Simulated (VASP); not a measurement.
Here is a VASP 6.6.1 calculation.

INCAR

```
SYSTEM = MgH2Ir2
ALGO     = Normal         ! electronic algorithm
EDIFF    = 1E-6           ! SCF threshold, eV
ENCUT    = 600            ! plane-wave cutoff, eV
GGA      = PE             ! functional
GGA_COMPAT= .False.      
ISIF     = 2              ! what is computed and relaxed
ISMEAR   = 0              ! smearing method
ISPIN    = 2              ! spin polarisation
LASPH    = .True.         ! aspherical terms in the spheres
LCHARG   = .True.         ! write CHGCAR
LELF     = .True.         ! ELF
LMAXMIX  = 4              ! l up to which the mixer works
LORBIT   = 11             ! projections on sites
LREAL    = .False.        ! projectors in reciprocal space
LVHAR    = .True.       
LWAVE    = .False.        ! write WAVECAR
MAGMOM   = 0 0 0 1 1      ! initial moments
NBANDS   = 23             ! bands
NELM     = 200            ! most SCF steps
PREC     = Accurate       ! precision mode
SIGMA    = 0.1            ! smearing width, eV
```

KPOINTS

```
k-points
0
Gamma
  6 6 2
  0 0 0
```

Contents of POSCAR:

```
MgH2Ir2
1.0
    2.8738224412      0.0000000000      0.0000000000
   -1.4369112206      2.4888032400      0.0000000000
    0.0000000000      0.0000000000      8.1229497374
Mg H Ir
1 2 2
Direct
    0.0000000000      0.0000000000      0.0000000000
    0.3333333333      0.6666666667      0.2439988656
    0.6666666667      0.3333333333      0.7560011344
    0.0000000000      0.0000000000      0.3350700716
    0.0000000000      0.0000000000      0.6649299284
```

Potentials or basis: VASP PAW PBE potentials, release 64 (Mg, H, Ir).

Command:

```bash
$ cat potpaw_PBE.64/Mg/POTCAR potpaw_PBE.64/H/POTCAR potpaw_PBE.64/Ir/POTCAR > POTCAR
$ mpirun -np 1 vasp_std > vasp.out
```

(1) Predict the pressure.

(2) Predict the net moment.

Answers

(1) 0.0 GPa.

(2) 0.00 μB per cell.

Caveat: the k points lie up to 0.42 Å⁻¹ apart, too coarse for converged energies and pressures of a metal.

Cost: the PBE single point behind this (5 atoms in its input) took 63 s of wall time on one MPI rank of Intel Xeon (Emerald Rapids). The host was shared, so the time is rough.
